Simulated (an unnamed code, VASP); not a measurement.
Two plane-wave programs on SbPt

```xyz
2
Lattice="0.0000 2.8185 2.8185 2.8185 0.0000 2.8185 2.8185 2.8185 0.0000" Properties=species:S:1:pos:R:3 pbc="T T T"
Pt    0.0000    0.0000    0.0000
Sb    2.8185    2.8185    2.8185
```

Alike in both runs: task relaxation of cell and atoms; functional PBE; k mesh 6 × 6 × 6; occupations methfessel-paxton of order 1, width 0.0709 eV; no spin polarisation.

|  | VASP | unnamed code |
| --- | --- | --- |
| version | VASP 6.6.1 | unnamed code |
| potentials or method | VASP PAW PBE potentials, release 64 (Pt, Sb), cutoff 500 eV | PAW plane waves |
| valence electrons in the cell | 15 | 33 |

The unnamed code gave:

* gap on the k mesh at the Fermi level, each at its own relaxed structure (eV): none
* relaxed volume (Å³/atom): 21.32
* relaxed length of the cell vector where the two differ most (Å): 3.922

**Question.** Estimate VASP's values.

**Answer.** gap on the k mesh at the Fermi level, each at its own relaxed structure (eV): none; relaxed volume (Å³/atom): 21.25; relaxed length of the cell vector where the two differ most (Å): 3.917.

A gap of «none» marks a metal or a gap that the smearing closes. VASP's potentials hold 15 valence electrons a cell and the unnamed code's 33, so a difference there can come from the potentials and not from the codes.

Spin-orbit coupling is off throughout.

How long it took:

- unnamed code: 7.1 s of wall time on 1 thread of an Arm Neoverse V2, started by `dft run input.yaml --threads 1 --pin off --max-ram 2560MiB --backend cpu --events-out ev --progress --plain --runs-dir out`.

Each run was timed once on a shared host, so it is rough. The unnamed code's time covers its whole relaxation, of 6 steps. The unnamed code was a development build. These times show the scale of the cost.
